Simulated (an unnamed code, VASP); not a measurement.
I in VASP and in the unnamed code

```xyz
1
Lattice="0.0000 2.3656 3.9098 2.1922 0.0000 3.9098 2.1922 2.3656 0.0000" Properties=species:S:1:pos:R:3 pbc="T T T"
I     0.0000    0.0000    0.0000
```

Alike in both runs: task relaxation of cell and atoms; functional BLYP; dispersion D4; k mesh 9 × 9 × 9; occupations fermi-dirac, width 0.05 eV; no spin polarisation.

|  | VASP | unnamed code |
| --- | --- | --- |
| version | VASP 6.6.1 | unnamed code |
| potentials or method | VASP PAW PBE potentials, release 64 (I), cutoff 600 eV | all-electron LAPW, scalar-relativistic |

The unnamed code gave:

- relaxed volume (Å³/atom): 38.42
- relaxed length of the cell vector where the two differ most in proportion (Å): 4.301

Task: Estimate VASP's values.

Result: Relaxed volume (Å³/atom): 38.58; relaxed length of the cell vector where the two differ most in proportion (Å): 4.309.

VASP's potentials were made for PBE, not for BLYP. The unnamed code ran all-electron here, and VASP with PAW potentials.

Neither program's run includes spin-orbit coupling.

Time and hardware:

- unnamed code: 45 s of wall time on 1 thread of an Arm Neoverse V1, started by `dft run input.yaml --threads 1 --pin off --max-ram 3072MiB --backend cpu --events-out ev --progress --plain --runs-dir out`.

Each time is that of a single run on a shared host, so it is rough. The unnamed code's time covers its whole relaxation, of 8 steps. The unnamed code was a development build.
